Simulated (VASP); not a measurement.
# SrLi7Br8 (a cell with a defect) in VASP: further runs, part 2 of 2

VASP 6.6.1. The steps go on from the part before.

### Step 4. Single point, LDA

File INCAR:

```
SYSTEM = SrLi7Br8
ALGO = Normal
EDIFF = 1E-6
ENCUT = 650
GGA = CA
GGA_COMPAT = .False.
ISIF = 2
ISMEAR = -1
ISYM = -1
LASPH = .True.
LCHARG = .True.
LELF = .True.
LREAL = Auto
LVHAR = .True.
LWAVE = .False.
NBANDS = 58
NELECT = 86.0
NELM = 120
PREC = Accurate
SIGMA = 0.05
```

File KPOINTS:

```
explicit points
4
Reciprocal
  0.25000000   0.25000000   0.25000000 2
  0.25000000   0.25000000   0.75000000 2
  0.25000000   0.75000000   0.25000000 2
  0.25000000   0.75000000   0.75000000 2
```

File POSCAR:

```
SrLi7Br8
1.0
    0.0000000000      5.4113140000      5.4113140000
    5.4113140000      0.0000000000      5.4113140000
    5.4113140000      5.4113140000      0.0000000000
Br Li Sr
8 7 1
Direct
    0.7462080000      0.2561990000      0.2421270000
    0.2460430000      0.7551840000      0.7536270000
    0.2510700000      0.7543000000      0.2378500000
    0.7397440000      0.2537120000      0.7530900000
    0.2550980000      0.2434920000      0.7494880000
    0.7384290000      0.7510120000      0.2516520000
    0.2486220000      0.2475180000      0.2548650000
    0.7588960000      0.7397740000      0.7465270000
    0.9974320000      0.9954640000      0.0021980000
    0.0031010000      0.9827560000      0.5104160000
    0.4965100000      0.4984300000      0.9994900000
    0.9967650000      0.5077450000      0.9987330000
    0.5054740000      0.9994900000      0.5101400000
    0.5069890000      0.9986610000      0.0050960000
    0.0008560000      0.4950810000      0.5053820000
    0.4836440000      0.5205700000      0.4867010000
```

Potentials or basis: VASP PAW LDA potentials, release 64 (Br, Li_sv, Sr_sv).

Started as:

```sh
$ cat potpaw_LDA.64/Br/POTCAR potpaw_LDA.64/Li_sv/POTCAR potpaw_LDA.64/Sr_sv/POTCAR > POTCAR
$ mpirun -np 1 vasp_std > vasp.out
```

OUTCAR:

```text
SYSTEM = SrLi7Br8
   EDIFF = 1E-6
   ENCUT = 650
   GGA = CA
   ISIF = 2
   ISMEAR = -1
   ISYM = -1
   LASPH = .True.
   LREAL = Auto
   NELECT = 86.0
   NELM = 120
   PREC = Accurate

 ion  position               nearest neighbor table
   1  0.746  0.256  0.242-  11 2.66  13 2.70  16 2.76
   2  0.246  0.755  0.754-  10 2.63   9 2.65  11 2.69  12 2.69  16 2.72
   3  0.251  0.754  0.238-  16 2.61   9 2.65  11 2.68
   4  0.740  0.254  0.753-  14 2.64  11 2.66  16 2.83
   5  0.255  0.243  0.749-  13 2.62  15 2.70  16 2.74
   6  0.738  0.751  0.252-  14 2.59  16 2.63  12 2.69
   7  0.249  0.248  0.255-  15 2.70
   8  0.759  0.740  0.747-  15 2.63  10 2.64  13 2.65  12 2.65
   9  0.997  0.995  0.002-   2 2.65   3 2.65
  10  0.003  0.983  0.510-   2 2.63   8 2.64  16 3.61
  11  0.497  0.498  0.999-   4 2.66   1 2.66   3 2.68   2 2.69  16 3.77
  12  0.997  0.508  0.999-   8 2.65   6 2.69   2 2.69  16 3.82  16 3.83
  13  0.505  0.999  0.510-   5 2.62   8 2.65   1 2.70  16 3.82  16 3.85
  14  0.507  0.999  0.005-   6 2.59   4 2.64  16 3.68
  15  0.001  0.495  0.505-   8 2.63   7 2.70   5 2.70  16 3.72
  16  0.484  0.521  0.487-   3 2.61   6 2.63   2 2.72   5 2.74   1 2.76   4 2.83  10 3.61  14 3.68
                            15 3.72  11 3.77  13 3.82  12 3.82  12 3.83  13 3.85

IMPORTANT INFORMATION: All symmetrisations will be switched off!
NOSYMM: (Re-)initialisation of all symmetry stuff for point group C_1.

----------------------------------------------------------------------------------------

                                     Primitive cell

  volume of cell :     316.9116

  direct lattice vectors                    reciprocal lattice vectors
     0.000000000  5.411314000  5.411314000    -0.092399000  0.092399000  0.092399000
     5.411314000  0.000000000  5.411314000     0.092399000 -0.092399000  0.092399000
     5.411314000  5.411314000  0.000000000     0.092399000  0.092399000 -0.092399000

  length of vectors
     7.652753649  7.652753649  7.652753649     0.160039762  0.160039762  0.160039762

  position of ions in fractional coordinates (direct lattice)
     0.746208000  0.256199000  0.242127000
     0.246043000  0.755184000  0.753627000
     0.251070000  0.754300000  0.237850000
     0.739744000  0.253712000  0.753090000
     0.255098000  0.243492000  0.749488000
     0.738429000  0.751012000  0.251652000
[... 8 lines left out ...]
     0.000856000  0.495081000  0.505382000
     0.483644000  0.520570000  0.486701000

  ion indices of the primitive-cell ions
   primitive index   ion index
                 1           1
                 2           2
                 3           3
                 4           4
                 5           5
                 6           6
[... 8 lines left out ...]
                15          15
                16          16

----------------------------------------------------------------------------------------

 KPOINTS: explicit points

Read explicit list of k-points.

 Found      4 k-points:

 Following reciprocal coordinates:
            Coordinates               Weight
  0.250000  0.250000  0.250000      0.250000
  0.250000  0.250000  0.750000      0.250000
  0.250000  0.750000  0.250000      0.250000
  0.250000  0.750000  0.750000      0.250000
   k-points           NKPTS =      4   k-points in BZ     NKDIM =      4   number of bands    NBANDS=     58
   number of dos      NEDOS =    301   number of ions     NIONS =     16
   total plane-waves  NPLWV = 262144
   dimension x,y,z NGX =    64 NGY =   64 NGZ =   64
   dimension x,y,z NGXF=   128 NGYF=  128 NGZF=  128
   ions per type =               8   7   1
   NGX,Y,Z   is equivalent  to a cutoff of  13.90, 13.90, 13.90 a.u.
   NGXF,Y,Z  is equivalent  to a cutoff of  27.81, 27.81, 27.81 a.u.
 SYSTEM =  SrLi7Br8
   PREC   = accura    normal or accurate (medium, high low for compatibility)
   ISTART =      0    job   : 0-new  1-cont  2-samecut
   ICHARG =      2    charge: 1-file 2-atom 10-const
   ISPIN  =      1    spin polarized calculation?
   LNONCOLLINEAR =      F non collinear calculations
   LSORBIT =      F    spin-orbit coupling
   LASPH  =      T    aspherical Exc in radial PAW
   ENCUT  =  650.0 eV  47.77 Ry    6.91 a.u.  15.91 15.91 15.91*2*pi/ulx,y,z
   NELM   =    120;   NELMIN=  2; NELMDL= -5     # of ELM steps
   EDIFF  = 0.1E-05   stopping-criterion for ELM
   LREAL  =      T    real-space projection
   EDIFFG = 0.1E-04   stopping-criterion for IOM
   NSW    =      0    number of steps for IOM
   IBRION =     -1    ionic relax: 0-MD 1-quasi-New 2-CG
   NFREE  =      0    steps in history (QN), initial steepest desc. (CG)
   ISIF   =      2    stress and relaxation
   ISYM   =     -1    0-nonsym 1-usesym 2-fastsym
   POTIM  = 0.5000    time-step for ionic-motion
   TEBEG  =    0.0;   TEEND  =   0.0 temperature during run
   PSTRESS=    0.0 pullay stress
   NELECT =      86.0000    total number of electrons
   NUPDOWN=      -1.0000    fix difference up-down
   EMIN   =  10.00;   EMAX   =-10.00  energy-range for DOS
   EFERMI =   0.00;   METHOD = LEGACY
   ISMEAR =    -1;   SIGMA  =   0.05  broadening in eV -4-tet -1-fermi 0-gaus
   EFERMI_NEDOS =   21; number of points for ismear=-14 and -15
   IALGO  =     38    algorithm
   IMIX   =      4    mixing-type and parameters
     AMIX     =   0.40;   BMIX     =  1.00
     AMIX_MAG =   1.60;   BMIX_MAG =  1.00
  volume/ion in A,a.u.               =      19.81       133.66
  Fermi-wavevector in a.u.,A,eV,Ry     =   1.059892  2.002905 15.284389  1.123371
  Thomas-Fermi vector in A             =   2.195254
   LORBIT       =      0    0 simple, 1 ext, 2 COOP (PROOUT), +10 PAW based schemes
   GGA     = CA    functional components
   LHFCALC =     F    Hartree Fock is set to
   AEXX    =    0.0000 exact exchange contribution
   IVDW    =     0    specifies the selected vdW correction
   LEPSILON=     F    determine dielectric tensor
   LRPA    =     F    only Hartree local field effects (RPA)
 non-spin polarized calculation
  energy-cutoff  :      650.00
  volume of cell :      316.91
 maximum number of plane-waves:     11935
 NGX is ok and might be reduce to    64

 number of electron      85.9999999 magnetization

 Free energy of the ion-electron system (eV)
  ---------------------------------------------------
  ext. energy  EPLUGINS =         0.00000000
  ---------------------------------------------------
  free energy    TOTEN  =       -62.49120722 eV

  energy without entropy =      -62.49120722  energy(sigma->0) =      -62.49120722

 E-fermi :   2.2835     XC(G=0):  -9.1910

 val. band max:        0.9627929548   @ k =   0.2500   0.2500   0.2500
 cond. band min:       6.3615035693   @ k =   0.2500   0.2500   0.2500
 fundamental gap:      5.3987106145
 Fermi energy:         2.2834851218

 k-point     1 :       0.2500    0.2500    0.2500
  band No.  band energies     occupation
      1     -42.1570      2.00000
      2     -42.1404      2.00000
      3     -42.1113      2.00000
      4     -42.1066      2.00000
      5     -42.0742      2.00000
      6     -42.0690      2.00000
[... 47 lines left out ...]
     54       8.4689      0.00000
     55       8.7367      0.00000

 k-point     2 :       0.2500    0.2500    0.7500
  band No.  band energies     occupation
      1     -42.1570      2.00000
      2     -42.1404      2.00000
      3     -42.1113      2.00000
      4     -42.1066      2.00000
      5     -42.0742      2.00000
      6     -42.0691      2.00000
[... 47 lines left out ...]
     54       8.5470      0.00000
     55       8.8380      0.00000

 k-point     3 :       0.2500    0.7500    0.2500
  band No.  band energies     occupation
      1     -42.1570      2.00000
      2     -42.1404      2.00000
      3     -42.1113      2.00000
      4     -42.1066      2.00000
      5     -42.0742      2.00000
      6     -42.0691      2.00000
[... 47 lines left out ...]
     54       8.5220      0.00000
     55       8.8785      0.00000

 k-point     4 :       0.2500    0.7500    0.7500
  band No.  band energies     occupation
      1     -42.1570      2.00000
      2     -42.1404      2.00000
      3     -42.1113      2.00000
      4     -42.1066      2.00000
      5     -42.0742      2.00000
      6     -42.0691      2.00000
[... 47 lines left out ...]
     54       8.5227      0.00000
     55       8.8521      0.00000
 [bands above 55 left out]

------------------------ aborting loop because EDIFF is reached ----------------------------------------

  FORCE on cell =-STRESS in cart. coord.  units (eV):
  Direction    XX          YY          ZZ          XY          YZ          ZX
  --------------------------------------------------------------------------------------
  -------------------------------------------------------------------------------------
  Total       -1.5921870     -0.1143317      0.2725531      0.0107627     -0.2630091     -0.2528220
  in kB       -8.0494547     -0.5780150      1.3779186      0.0544121     -1.3296678     -1.2781658
  external PRESSURE =      -2.4165170 kB  Pullay stress =       0.0000000 kB

 VOLUME and BASIS-vectors are now :
 -----------------------------------------------------------------------------
  energy-cutoff  :      650.00
  volume of cell :      316.91
      direct lattice vectors                 reciprocal lattice vectors
     0.000000000  5.411314000  5.411314000    -0.092399000  0.092399000  0.092399000
     5.411314000  0.000000000  5.411314000     0.092399000 -0.092399000  0.092399000
     5.411314000  5.411314000  0.000000000     0.092399000  0.092399000 -0.092399000

 POSITION                                       TOTAL-FORCE (eV/Angst)
 -----------------------------------------------------------------------------------
      2.69660      5.34819      5.42434        -1.244767      0.174808     -0.036013
      8.16465      5.40953      5.41795         1.403899      0.037398     -0.060662
      5.36884      2.64570      5.44037         0.043589     -2.317756     -0.084995
      5.44812      8.07819      5.37590        -0.125003      0.959776      0.038886
      5.37333      5.43613      2.69803         0.067014      0.033387     -1.318881
      5.42573      5.35764      8.05983        -0.027751      0.212173      2.293907
[... 8 lines left out ...]
      5.41382      2.73941      2.68367        -0.087875      0.000205     -0.101900
      5.45066      5.25084      5.43412        -0.245728      1.415537     -0.885402
 -----------------------------------------------------------------------------------
    total drift:                                0.002758      0.001069     -0.006877

  FREE ENERGIE OF THE ION-ELECTRON SYSTEM (eV)
  ---------------------------------------------------
  free  energy   TOTEN  =       -62.4912072204 eV

  energy  without entropy=      -62.4912072204  energy(sigma->0) =      -62.49120722
```

Wall time 3.8 min (1 thread of Intel Xeon Platinum 8488C (Sapphire Rapids), shared host); peak memory 0.42 GiB.

What came out:

```
Free energy   : -62.4912 eV
Largest force : 2.320 eV/Å
```

Forces on the atoms (eV/Å):
```
Br  -1.245  0.175 -0.036
Br   1.404  0.037 -0.061
Br   0.044 -2.318 -0.085
Br  -0.125  0.960  0.039
Br   0.067  0.033 -1.319
Br  -0.028  0.212  2.294
Br   0.030 -0.076 -0.029
Br   0.092 -0.063  0.055
Li   0.081 -0.099  0.056
Li   0.156 -0.186  0.103
Li  -0.088  0.051 -0.047
Li  -0.069  0.106 -0.089
Li  -0.018 -0.093  0.035
Li   0.034 -0.156  0.070
Li  -0.088  0.000 -0.102
Sr  -0.246  1.416 -0.885
```

Levels at points of the mesh, in eV from the Fermi level:
```
           k point  band 40  band 41  band 42  band 43  band 44  band 45  band 46  band 47
(0.25, 0.25, 0.25)    -1.58    -1.55    -1.37    -1.32     4.08     4.21     4.32     4.40
```

Caveat: the cell carries a net charge on a neutralising background, which shifts energy and pressure; the cell is charged against a uniform background, so pressure and absolute levels hang on convention.
